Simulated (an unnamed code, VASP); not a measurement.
## SrMo2 in VASP and in the unnamed code

```xyz
3
Lattice="1.6286 0.9402 6.3055 -1.6286 0.9402 6.3055 0.0000 -1.8805 6.3055" Properties=species:S:1:pos:R:3 pbc="T T T"
Sr    0.0000    0.0000    0.0000
Mo    0.0000    0.0000   14.1572
Mo    0.0000    0.0000   11.0643
```

Alike in both runs: task relaxation of cell and atoms; functional PBE; k mesh 6 × 6 × 6; occupations gaussian, width 0.1 eV; no spin polarisation.

|  | VASP | unnamed code |
| --- | --- | --- |
| version | VASP 6.6.1 | unnamed code |
| potentials or method | VASP PAW PBE potentials, release 64 (Sr_sv, Mo_sv) | scalar-relativistic, plane waves, PAW |
| plane-wave cutoff (eV) | 600 | 420 |
| valence electrons in the cell | 38 | 38 |

VASP gave:

| Property | Result |
| --- | --- |
| gap on the k mesh at the Fermi level, each at its own relaxed structure (eV) | none |
| relaxed volume (Å³/atom) | 23.60 |
| relaxed length of the cell vector where the two differ most in proportion (Å) | 7.548 |

What did the unnamed code give for the same quantities?

gap on the k mesh at the Fermi level, each at its own relaxed structure (eV): none; relaxed volume (Å³/atom): 23.51; relaxed length of the cell vector where the two differ most in proportion (Å): 7.537.

A gap of «none» marks a metal or a gap that the smearing closes.

The k mesh is coarse, so the values compare programs but aren't converged. Noted on VASP's run: the volume moved by over 15 %.

Cost of the runs:

|  | VASP | unnamed code |
| --- | --- | --- |
| wall time | not given | 38 s |
| run on | 1 core | 1 thread |
| processor | AMD EPYC 7R13 (Zen 3) | Intel Xeon 6975P-C (Granite Rapids) |
| launch command | `mpirun -np 1 vasp_std > vasp.out` | `dft run input.yaml --threads 1 --pin off --max-ram 2560MiB --backend cpu --events-out ev --progress --plain --runs-dir out` |

Each time is that of a single run on a shared host, so it is rough. The unnamed code's time covers its whole relaxation, of 13 steps. The unnamed code was a development build.
